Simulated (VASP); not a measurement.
# SiO2 (P1) in VASP: further runs

The runs below take SiO2 through single point, with PBEsol.

Program: VASP 6.6.1. These are calculated values, not measurements. Logs are shortened: lines on timing, memory, paths and dates and some standing lists are left out, and cuts for length are marked.

## 1. The cell of the first run

The typed cell holds 9 atoms: a = 5.008 Å, b = 4.957 Å, c = 5.131 Å, α = 83.16°, β = 85.84°, γ = 57.09°.

## 2. Single point, PBEsol (atoms moved at random and the cell strained at random)

Contents of INCAR:

```
SYSTEM = SiO2
PREC = Accurate
ENCUT = 600
EDIFF = 1E-6
ISMEAR = 0
SIGMA = 0.05
LREAL = .FALSE.
LASPH = .TRUE.
NELM = 120
ALGO = Normal
ISIF = 2
LWAVE = .FALSE.
LCHARG = .FALSE.
GGA = PS
NBANDS = 34
GGA_COMPAT = .FALSE.
```

Contents of KPOINTS:

```
regular mesh
0
G
  6 6 4
  0 0 0
```

Contents of POSCAR:

```
SiO2
1.0
    4.3870766855     -2.4085433490      0.1728952687
    4.3541045186      2.3514346064      0.2864729037
    0.2916426994      0.1248952758      5.1213992733
Si O
3 6
Direct
    0.4383389382      0.0502756172      0.1989721144
    0.5316592086      0.4379039162      0.5556366903
    1.0034597380      0.5857362047      0.8235053267
    0.1974186573      0.6799057743      0.7067885565
    0.8844561974      0.4252733554      0.6281302196
    0.6280537212      0.1066076804      0.3292238640
    0.1665017691      0.2291770122      0.0839177550
    0.3910764615      0.7042201582      0.2966984255
    0.7580853088      0.7818502815      0.8771270480
```

Potentials or basis: VASP PAW PBE potentials, release 64 (Si, O).

On the command line:

```sh
> cat potpaw_PBE.64/Si/POTCAR potpaw_PBE.64/O/POTCAR > POTCAR
> mpirun -np 1 vasp_std > vasp.out
```

OUTCAR:

```text
SYSTEM = SiO2
   PREC = Accurate
   ENCUT = 600
   EDIFF = 1E-6
   ISMEAR = 0
   LREAL = .FALSE.
   LASPH = .TRUE.
   NELM = 120
   ISIF = 2
   GGA = PS

 ion  position               nearest neighbor table
   1  0.438  0.050  0.199-   7 1.29   6 1.36   8 1.86   9 2.21   3 2.93   2 3.03
   2  0.532  0.438  0.556-   4 1.64   8 1.65   5 1.80   6 1.95   3 2.65   1 3.03
   3  0.003  0.586  0.824-   9 1.12   4 1.36   5 1.67   7 1.90   2 2.65   1 2.93
   4  0.197  0.680  0.707-   3 1.36   2 1.64
   5  0.884  0.425  0.628-   3 1.67   2 1.80
   6  0.628  0.107  0.329-   1 1.36   2 1.95
   7  0.167  0.229  0.084-   1 1.29   3 1.90
   8  0.391  0.704  0.297-   2 1.65   1 1.86
   9  0.758  0.782  0.877-   3 1.12   1 2.21

 -----------------------------------------------------------------------------
|                                                                             |
|           W    W    AA    RRRRR   N    N  II  N    N   GGGG   !!!           |
|           W    W   A  A   R    R  NN   N  II  NN   N  G    G  !!!           |
|           W    W  A    A  R    R  N N  N  II  N N  N  G       !!!           |
|           W WW W  AAAAAA  RRRRR   N  N N  II  N  N N  G  GGG   !            |
|           WW  WW  A    A  R   R   N   NN  II  N   NN  G    G                |
|           W    W  A    A  R    R  N    N  II  N    N   GGGG   !!!           |
|                                                                             |
|     The distance between some ions is very small. Please check the          |
|     nearest-neighbor list in the OUTCAR file.                               |
|     I HOPE YOU KNOW WHAT YOU ARE DOING!                                     |
|                                                                             |
 -----------------------------------------------------------------------------

  LATTYP: Found a triclinic cell.
 ALAT       =    10.2043252016
 B/A-ratio  =     1.2379631622
 C/A-ratio  =     1.1505918275
 COS(alpha) =     0.0069856404
 COS(beta)  =     0.5409896581
 COS(gamma) =     0.8418578998

  Lattice vectors:

 A1 = (  -4.6127750511,  -7.2363078376,  -5.5214498120)
 A2 = (  -4.2881601848, -11.8713905172,  -0.5136281737)
 A3 = (  -4.9703620843,   2.1587527974, -10.4156938153)

Analysis of symmetry for initial positions (statically):
=====================================================================
 Subroutine PRICEL returns:
 Original cell was already a primitive cell.

 Routine SETGRP: Setting up the symmetry group for a
 triclinic supercell.

 Subroutine GETGRP returns: Found  1 space group operations
 (whereof  1 operations were pure point group operations)
 out of a pool of  2 trial point group operations.

The static configuration has the point symmetry C_1 .

Analysis of symmetry for dynamics (positions and initial velocities):
=====================================================================
 Subroutine PRICEL returns:
 Original cell was already a primitive cell.

 Routine SETGRP: Setting up the symmetry group for a
 triclinic supercell.

 Subroutine GETGRP returns: Found  1 space group operations
 (whereof  1 operations were pure point group operations)
 out of a pool of  2 trial point group operations.

The dynamic configuration has the point symmetry C_1 .

 Subroutine INISYM returns: Found  1 space group operations
 (whereof  1 operations are pure point group operations),
 and found     1 'primitive' translations

----------------------------------------------------------------------------------------

                                     Primitive cell

  volume of cell :     106.1576

  direct lattice vectors                    reciprocal lattice vectors
     4.387076686 -2.408543349  0.172895269     0.113104075 -0.209269629 -0.001337367
     4.354104519  2.351434606  0.286472904     0.116399644  0.211172344 -0.011778331
     0.291642699  0.124895276  5.121399273    -0.010329307 -0.004747419  0.195963123

  length of vectors
     5.007735584  4.956766849  5.131216699     0.237882530  0.241415337  0.196292583

  position of ions in fractional coordinates (direct lattice)
     0.438338938  0.050275617  0.198972114
     0.531659209  0.437903916  0.555636690
     0.003459738  0.585736205  0.823505327
     0.197418657  0.679905774  0.706788557
     0.884456197  0.425273355  0.628130220
     0.628053721  0.106607680  0.329223864
     0.166501769  0.229177012  0.083917755
     0.391076461  0.704220158  0.296698425
     0.758085309  0.781850281  0.877127048

  ion indices of the primitive-cell ions
   primitive index   ion index
                 1           1
                 2           2
                 3           3
                 4           4
                 5           5
                 6           6
                 7           7
                 8           8
                 9           9

----------------------------------------------------------------------------------------

 KPOINTS: regular mesh

Automatic generation of k-mesh.
 Grid dimensions read from file:
 generate k-points for:    6    6    4

 Generating k-lattice:

  Cartesian coordinates                     Fractional coordinates (reciprocal lattice)
     0.018850679 -0.034878271 -0.000222894     0.166666667  0.000000000  0.000000000
     0.019399941  0.035195391 -0.001963055     0.000000000  0.166666667  0.000000000
    -0.002582327 -0.001186855  0.048990781     0.000000000  0.000000000  0.250000000

  Length of vectors
     0.039647088  0.040235890  0.049073146

  Shift w.r.t. Gamma in fractional coordinates (k-lattice)
     0.000000000  0.000000000  0.000000000

 Subroutine IBZKPT returns following result:
 ===========================================

 Found     76 irreducible k-points:

 Following reciprocal coordinates:
            Coordinates               Weight
  0.000000  0.000000  0.000000      1.000000
  0.166667  0.000000 -0.000000      2.000000
  0.333333 -0.000000  0.000000      2.000000
  0.500000 -0.000000  0.000000      1.000000
  0.000000  0.166667  0.000000      2.000000
  0.166667  0.166667  0.000000      2.000000
[... 16 lines left out ...]
  0.333333  0.000000  0.250000      2.000000
  0.500000  0.000000  0.250000      2.000000
 [... further k-points ...]
   k-points           NKPTS =     76   k-points in BZ     NKDIM =     76   number of bands    NBANDS=     34
   number of dos      NEDOS =    301   number of ions     NIONS =      9
   total plane-waves  NPLWV =  67200
   dimension x,y,z NGX =    40 NGY =   40 NGZ =   42
   dimension x,y,z NGXF=    80 NGYF=   80 NGZF=   84
   ions per type =               3   6
   NGX,Y,Z   is equivalent  to a cutoff of  13.28, 13.42, 13.61 a.u.
   NGXF,Y,Z  is equivalent  to a cutoff of  26.56, 26.83, 27.22 a.u.
 SYSTEM =  SiO2
   PREC   = accura    normal or accurate (medium, high low for compatibility)
   ISTART =      0    job   : 0-new  1-cont  2-samecut
   ICHARG =      2    charge: 1-file 2-atom 10-const
   ISPIN  =      1    spin polarized calculation?
   LNONCOLLINEAR =      F non collinear calculations
   LSORBIT =      F    spin-orbit coupling
   LASPH  =      T    aspherical Exc in radial PAW
   ENCUT  =  600.0 eV  44.10 Ry    6.64 a.u.  10.00  9.90 10.25*2*pi/ulx,y,z
   NELM   =    120;   NELMIN=  2; NELMDL= -5     # of ELM steps
   EDIFF  = 0.1E-05   stopping-criterion for ELM
   LREAL  =      F    real-space projection
   EDIFFG = 0.1E-04   stopping-criterion for IOM
   NSW    =      0    number of steps for IOM
   IBRION =     -1    ionic relax: 0-MD 1-quasi-New 2-CG
   NFREE  =      0    steps in history (QN), initial steepest desc. (CG)
   ISIF   =      2    stress and relaxation
   ISYM   =      2    0-nonsym 1-usesym 2-fastsym
   POTIM  = 0.5000    time-step for ionic-motion
   TEBEG  =    0.0;   TEEND  =   0.0 temperature during run
   PSTRESS=    0.0 pullay stress
   NELECT =      48.0000    total number of electrons
   NUPDOWN=      -1.0000    fix difference up-down
   EMIN   =  10.00;   EMAX   =-10.00  energy-range for DOS
   EFERMI =   0.00;   METHOD = LEGACY
   ISMEAR =     0;   SIGMA  =   0.05  broadening in eV -4-tet -1-fermi 0-gaus
   EFERMI_NEDOS =   21; number of points for ismear=-14 and -15
   IALGO  =     38    algorithm
   IMIX   =      4    mixing-type and parameters
     AMIX     =   0.40;   BMIX     =  1.00
     AMIX_MAG =   1.60;   BMIX_MAG =  1.00
  volume/ion in A,a.u.               =      11.80        79.60
  Fermi-wavevector in a.u.,A,eV,Ry     =   1.256526  2.374490 21.481669  1.578858
  Thomas-Fermi vector in A             =   2.390230
   LORBIT       =      0    0 simple, 1 ext, 2 COOP (PROOUT), +10 PAW based schemes
   GGA     = PS    functional components
   LHFCALC =     F    Hartree Fock is set to
   AEXX    =    0.0000 exact exchange contribution
   IVDW    =     0    specifies the selected vdW correction
   LEPSILON=     F    determine dielectric tensor
   LRPA    =     F    only Hartree local field effects (RPA)
 non-spin polarized calculation
 Gauss-broadening in eV      SIGMA  =   0.05
  energy-cutoff  :      600.00
  volume of cell :      106.16
 maximum number of plane-waves:      3562
   NGX = 19   NGY = 19   NGZ = 21

 number of electron      48.0000004 magnetization

 Free energy of the ion-electron system (eV)
  ---------------------------------------------------
  ext. energy  EPLUGINS =         0.00000000
  ---------------------------------------------------
  free energy    TOTEN  =       -49.34075920 eV

  energy without entropy =      -49.34075920  energy(sigma->0) =      -49.34075920

 E-fermi :   2.7824     XC(G=0):  -9.7929

 val. band max:        2.4859866668   @ k =   0.0000   0.5000   0.0000
 cond. band min:       4.3935949105   @ k =   0.0000   0.0000   0.0000
 fundamental gap:      1.9076082438
 Fermi energy:         2.7823981905

 k-point     1 :       0.0000    0.0000    0.0000
  band No.  band energies     occupation
      1     -19.0739      2.00000
      2     -17.7047      2.00000
      3     -16.5942      2.00000
      4     -16.1790      2.00000
      5     -14.6378      2.00000
      6     -14.0639      2.00000
[... 877 lines left out ...]
     33      13.0386      0.00000
     34      14.0634      0.00000

 [... further k-points ...]

------------------------ aborting loop because EDIFF is reached ----------------------------------------

  FORCE on cell =-STRESS in cart. coord.  units (eV):
  Direction    XX          YY          ZZ          XY          YZ          ZX
  --------------------------------------------------------------------------------------
  -------------------------------------------------------------------------------------
  Total       28.7336261     91.2823971     22.9916688    -32.7601482      8.4702793      0.3800862
  in kB      433.6605907   1377.6743009    347.0004328   -494.4306431    127.8372010      5.7364287
  external PRESSURE =     719.4451081 kB  Pullay stress =       0.0000000 kB

 VOLUME and BASIS-vectors are now :
 -----------------------------------------------------------------------------
  energy-cutoff  :      600.00
  volume of cell :      106.16
      direct lattice vectors                 reciprocal lattice vectors
     4.387076686 -2.408543349  0.172895269     0.113104075 -0.209269629 -0.001337367
     4.354104519  2.351434606  0.286472904     0.116399644  0.211172344 -0.011778331
     0.291642699  0.124895276  5.121399273    -0.010329307 -0.004747419  0.195963123

 POSITION                                       TOTAL-FORCE (eV/Angst)
 -----------------------------------------------------------------------------------
      2.19996     -0.91269      1.10920        -9.443547    -20.409207      2.181984
      4.40116     -0.18143      3.06301         5.666076     -1.919788     -4.567068
      2.80570      1.47184      4.38590        -6.978566    -58.222970     -9.461173
      4.03260      1.21154      3.84865        14.405711     -7.077203     -4.907983
      5.91505     -1.05180      3.49165        -5.072744     -1.163174     -2.889344
      3.31552     -1.22090      1.82521        14.292066     -2.405102     11.617604
      1.75279      0.14835      0.52422        -5.674988     23.111009    -13.965893
      4.86846      0.75106      1.78887         3.191430     -0.374943     -0.778671
      6.98584      0.12214      4.84717       -10.385439     68.461378     22.770545
 -----------------------------------------------------------------------------------
    total drift:                               -0.000415      0.000979     -0.000530

  FREE ENERGIE OF THE ION-ELECTRON SYSTEM (eV)
  ---------------------------------------------------
  free  energy   TOTEN  =       -49.3407591964 eV

  energy  without entropy=      -49.3407591964  energy(sigma->0) =      -49.34075920
```

It took 5.6 min on 1 thread of Intel Xeon 6975P-C, shared host; peak memory 0.4 GiB.

Results:

```
Free energy            : -49.3408 eV
Pressure               : 71.9 GPa
Largest force          : 72.892 eV/Å
Band gap on the k mesh : 1.91 eV, indirect (least direct gap 2.11 eV)
```

Forces on the atoms (eV/Å):
```
Si   -9.444 -20.409   2.182
Si    5.666  -1.920  -4.567
Si   -6.979 -58.223  -9.461
O    14.406  -7.077  -4.908
O    -5.073  -1.163  -2.889
O    14.292  -2.405  11.618
O    -5.675  23.111 -13.966
O     3.191  -0.375  -0.779
O   -10.385  68.461  22.771
```

Stress tensor (GPa, compression positive):
```
 43.37 -49.44   0.57
-49.44 137.77  12.78
  0.57  12.78  34.70
```

Levels at points of the mesh, in eV from the valence-band top:
```csv
k point,band 22,band 23,band 24,band 25,band 26,band 27
"(0.00, 0.00, 0.00)",-0.94,-0.48,-0.20,1.91,5.99,7.24
"(0.50, 0.00, 0.00)",-0.70,-0.38,-0.16,2.60,5.60,6.91
"(0.00, 0.50, 0.00)",-0.80,-0.43,0.00,2.33,7.14,7.25
"(0.50, 0.50, 0.00)",-0.80,-0.38,-0.08,2.58,5.83,7.16
"(0.00, 0.00, 0.50)",-0.83,-0.48,-0.20,2.38,5.66,7.53
"(0.50, 0.00, 0.50)",-0.80,-0.38,-0.13,2.74,5.73,6.21
"(0.00, 0.50, 0.50)",-0.97,-0.41,-0.13,2.41,6.40,7.25
"(0.50, 0.50, 0.50)",-0.61,-0.47,-0.23,2.61,6.14,6.57
```

Caveat: the cell differs from its parent crystal (atoms moved at random and the cell strained at random); the PAW data sets were made with another functional, which shifts forces and pressure a little.

[end of part 1 of 2]
